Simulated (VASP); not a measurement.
Set up this calculation in VASP 6.6.1, as the native input.

```
Task                   : single point
Functional             : PBEsol
Potentials or basis    : VASP PAW PBE potentials, release 64 (Si, H, O)
Cutoff                 : 520 eV
k mesh                 : 1 × 1 × 1
Occupations            : gaussian, width 0.03 eV
Spin                   : no spin polarisation
Dipole correction      : no
Further INCAR settings : LREAL = Auto; ALGO = Normal; EDIFF = 1e-06; NBANDS = 147; NELMDL = -8
```

The structure of Si48H18O lies in POSCAR:

```
Si48H18O
1.0
    7.6805938572      7.6805938572      0.0000000000
   -7.6805938572      7.6805938572      0.0000000000
    0.0000000000      0.0000000000     23.4276500000
Si H O
48 18 1
Direct
    0.6989848700      0.2977523900      0.4075764900
    0.8205421500      0.6802193200      0.4100899100
    0.0624844000      0.9420530300      0.4088325600
    0.3051137500      0.1919378100      0.4305529900
    0.9668112700      0.5362498800      0.4408440100
    0.2173101100      0.7864152800      0.4247193800
    0.4594013600      0.0307600100      0.4441845200
    0.5517109400      0.4453366200      0.4172786200
    0.8801090100      0.3896763800      0.3770304500
    0.8776792600      0.8730208200      0.3748544000
    0.1355195200      0.1261134700      0.3751192900
    0.3754870400      0.3633863800      0.3771946700
    0.1154202600      0.6248787500      0.3783295300
    0.3750942100      0.8896763700      0.3763649600
    0.6048866300      0.1165440400      0.3793422600
    0.6275248300      0.6211161200      0.3752050100
    0.0009501600      0.2524053300      0.3226314600
    0.0065099000      0.7487253500      0.3134418500
    0.2505252600     -0.0017890100      0.3128880400
    0.4995113100      0.2483179600      0.3151077000
    0.2485032800      0.4981957500      0.3242723000
    0.4987443000      0.7541642800      0.3227185300
    0.7442086600      0.0016656800      0.3226683400
    0.7514870000      0.4983131000      0.3133553800
    0.8730994400      0.1263542800      0.2646273000
    0.8774429200      0.6253254700      0.2577824700
    0.1250561500      0.8766075500      0.2565986100
    0.3752458600      0.1245393000      0.2573007600
    0.1263583500      0.3749325000      0.2629629000
    0.3741978700      0.6249010900      0.2649495600
    0.6256965200      0.8736957800      0.2625420400
    0.6224080200      0.3746427400      0.2585588600
    0.7503175800      0.2494839000      0.2030199800
    0.7497850300      0.7507514600      0.2023391600
   -0.0035188900      0.0032845200      0.2028432200
    0.2490638000      0.2512289900      0.2022212200
    0.0026575000      0.4981022900      0.2022177300
    0.2518844700      0.7480110100      0.2027190700
    0.5017009400     -0.0023176000      0.2021211500
    0.4971941500      0.5022747200      0.2031738900
    0.8750000000      0.3750000000      0.1455075500
    0.8750000000      0.8750000000      0.1455075500
    0.1250000000      0.1250000000      0.1455075500
    0.3750000000      0.3750000000      0.1455075500
    0.1250000000      0.6250000000      0.1455075500
    0.3750000000      0.8750000000      0.1455075500
    0.6250000000      0.1250000000      0.1455075500
    0.6250000000      0.6250000000      0.1455075500
    0.9516281900      0.2983718100      0.1067115100
    0.7983718100      0.4516281900      0.1067115100
    0.9516281900      0.7983718100      0.1067115100
    0.7983718100      0.9516281900      0.1067115100
    0.2016281900      0.0483718100      0.1067115100
    0.0483718100      0.2016281900      0.1067115100
    0.4516281900      0.2983718100      0.1067115100
    0.2983718100      0.4516281900      0.1067115100
    0.2016281900      0.5483718100      0.1067115100
    0.0483718100      0.7016281900      0.1067115100
    0.4516281900      0.7983718100      0.1067115100
    0.2983718100      0.9516281900      0.1067115100
    0.7016281900      0.0483718100      0.1067115100
    0.5483718100      0.2016281900      0.1067115100
    0.7016281900      0.5483718100      0.1067115100
    0.5483718100      0.7016281900      0.1067115100
    0.3111221000      0.8098937900      0.5094203400
    0.2561951100      0.2348484600      0.4872466700
    0.2507671900      0.7542935600      0.4926920600
```

One way to write it, as run:

INCAR

```
SYSTEM = Si48H18O
PREC = Accurate
ENCUT = 520
EDIFF = 1E-6
ISMEAR = 0
SIGMA = 0.03
LREAL = Auto
LASPH = .True.
NELM = 120
ALGO = Normal
ISIF = 2
LWAVE = .False.
LCHARG = .False.
GGA = PS
NBANDS = 147
GGA_COMPAT = .False.
NELMDL = -8
```

KPOINTS

```
regular mesh
0
Gamma
  1 1 1
  0 0 0
```

Potentials or basis: VASP PAW PBE potentials, release 64 (Si, H, O).

Run with:

```bash
$ cat potpaw_PBE.64/Si/POTCAR potpaw_PBE.64/H/POTCAR potpaw_PBE.64/O/POTCAR > POTCAR
$ mpirun -np 1 vasp_gam > vasp.out
```

It gave:

* Largest force: 0.303 eV/Å

Caveat: the k points lie up to 0.58 Å⁻¹ apart; there is no dipole correction, which matters where the two faces differ; the PAW data sets were made with another functional, which shifts forces and pressure a little.

It took 25 min on 1 thread of Oxide Virtual Turin-like Processor (shared host), peak memory 2 GiB.
